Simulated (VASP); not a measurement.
Set up this calculation in VASP 6.6.1, as the native input.

| Item | Value |
| --- | --- |
| Task | single point |
| Functional | LDA |
| Potentials or basis | VASP PAW LDA potentials, release 64 (Ta_pv, Re) |
| Cutoff | 600 eV |
| k mesh | 9 × 9 × 6 |
| Occupations | fermi-dirac, width 0.1 eV |
| Spin | no spin polarisation |
| Dipole correction | no |
| Further INCAR settings | ALGO = Normal; EDIFF = 1e-06; NBANDS = 16 |

The structure of TaRe lies in POSCAR:

```
TaRe
1.0
    1.5963300000     -2.2893200000      0.0000000000
    1.5963300000      2.2893200000      0.0000000000
    0.0000000000      0.0000000000      4.4440900000
Ta Re
1 1
Direct
    0.5000000000      0.5000000000      0.5000000000
    0.0000000000      0.0000000000      0.0000000000
```

One way to write it, as run:

INCAR

```
SYSTEM = TaRe
PREC     = Accurate       ! precision mode
ENCUT    = 600            ! plane-wave cutoff, eV
EDIFF    = 1E-6           ! SCF threshold, eV
ISMEAR   = -1             ! smearing method
SIGMA    = 0.1            ! smearing width, eV
LREAL    = .False.        ! projectors in reciprocal space
LASPH    = .True.         ! aspherical terms in the spheres
NELM     = 120            ! most SCF steps
ALGO     = Normal         ! electronic algorithm
ISIF     = 2              ! what is computed and relaxed
LWAVE    = .False.        ! write WAVECAR
LCHARG   = .True.         ! write CHGCAR
GGA      = CA             ! functional
LELF     = .True.         ! ELF
LVHAR    = .True.       
NBANDS   = 16             ! bands
GGA_COMPAT= .False.
```

KPOINTS

```
regular mesh
0
Gamma
  9 9 6
  0 0 0
```

Potentials or basis: VASP PAW LDA potentials, release 64 (Ta_pv, Re).

Run with:

```console
$ cat potpaw_LDA.64/Ta_pv/POTCAR potpaw_LDA.64/Re/POTCAR > POTCAR
$ mpirun -np 1 vasp_std > vasp.out
```

It gave:

```json
{
 "Pressure": "-10.4 GPa",
 "Band gap on the k mesh": "zero (bands 9 and 10 overlap by 3.07 eV)"
}
```

Caveat: the cell stands under tension; spin-orbit coupling is left out, which moves the levels of the heavy elements.

It took 35 s on 1 thread of Intel(R) Xeon(R) Processor (Emerald Rapids), with other jobs on the host, peak memory 0.2 GiB.
